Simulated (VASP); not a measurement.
TmN, 2 atoms in the cell. Symmetry: Fm-3m, No. 225, cubic system. The conventional cell has a = 4.809 Å, b = 4.809 Å, c = 4.809 Å, α = 90.00°, β = 90.00°, γ = 90.00°. Tm (site symmetry m-3m) has 6 N at 2.40 Å within 3.2 Å. Within 3.2 Å of N (site symmetry m-3m) lie 6 Tm at 2.40 Å. 

```yaml
Program: VASP 6.6.1
Task: single point
Functional: PBEsol
Potentials_or_basis: VASP PAW PBE potentials, release 64 (Tm, N)
Cutoff: 600 eV
k_mesh: 7 × 7 × 7
Occupations: gaussian, width 0.05 eV
Spin: collinear spin, ferromagnetic start
Starting_moments: "[2.0, 0.0] μB"
Hubbard_terms: Tm f U = 4.0 eV, J = 0.5 eV
Dipole_correction: no
LDAUTYPE: 1
Hund's_J: 0.5
Further_INCAR_settings: ALGO = Normal; EDIFF = 1e-06; NBANDS = 25
```

Potentials or basis: VASP PAW PBE potentials, release 64 (Tm, N).

Run with:

```console
$ cat potpaw_PBE.64/Tm/POTCAR potpaw_PBE.64/N/POTCAR > POTCAR
$ mpirun -np 1 vasp_std > vasp.out
```

Hardware: 1 thread of Intel Xeon 8481C, with other jobs on the host.

Problem. Estimate the wall time of this run.

Solution. Run time: 2.3 min on 1 thread of Intel Xeon 8481C (shared host), peak memory 0.21 GiB. Counts: scf iterations 31, k points 20.
